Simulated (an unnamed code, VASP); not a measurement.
Fe in VASP and in the unnamed code

```
Fe
1.0
     2.48646    0.00000    0.00000
    -1.24323    2.15334    0.00000
     0.00000    0.00000    8.35236
Fe
4
Direct
  0.00000 0.00000 0.00000
  0.00000 0.00000 0.50000
  0.33333 0.66667 0.25000
  0.66667 0.33333 0.75000
```

Alike in both runs: task single point; functional r2SCAN; k mesh 16 × 16 × 4; occupations fermi-dirac, width 0.05 eV; collinear spin.

|  | VASP | unnamed code |
| --- | --- | --- |
| version | VASP 6.6.1 | unnamed code |
| potentials or method | VASP PAW PBE potentials, release 64 (Fe) | plane waves (500 eV) with PAW, scalar-relativistic |
| plane-wave cutoff (eV) | 520 | 500 |
| valence electrons in the cell | 32 | 64 |

|  | VASP | unnamed code | unnamed code less VASP |
| --- | --- | --- | --- |
| pressure (GPa) | 17.1 | 17.4 | +0.31 |
| traceless stress, the component that is largest in VASP (GPa) | -0.24 | -0.50 | -0.265 |
| net moment per atom (μB) | 2.73 | 2.74 | +0.003 |
| size of the moment on the site where the two differ most (μB) | 2.76 | 2.83 | +0.070 |

VASP's potentials were made for PBE, not for r2SCAN. Site moments also hang on the region over which each program counts them. With one functional, cell and mesh, what is left measures potentials, basis and numerics. VASP's potentials hold 32 valence electrons a cell and the unnamed code's 64, so a difference there can come from the potentials and not from the codes. The unnamed code's warnings: stability check not made.

Time and hardware:

|  | VASP | unnamed code |
| --- | --- | --- |
| wall time | not given | 95 s |
| run on | 1 core | 1 thread |
| processor | Intel Xeon Platinum 8259CL (Skylake/Cascade Lake) | Intel Xeon Platinum 8259CL (Skylake/Cascade Lake) |
| launch command | `mpirun -np 1 vasp_std > vasp.out` | `dft run input.yaml --threads 1 --pin off --max-ram 3584MiB --backend cpu --events-out ev --progress --plain --runs-dir out` |

Each run was timed once on a shared host, so it is rough. A run may also have computed things that aren't shown. The unnamed code was a development build.
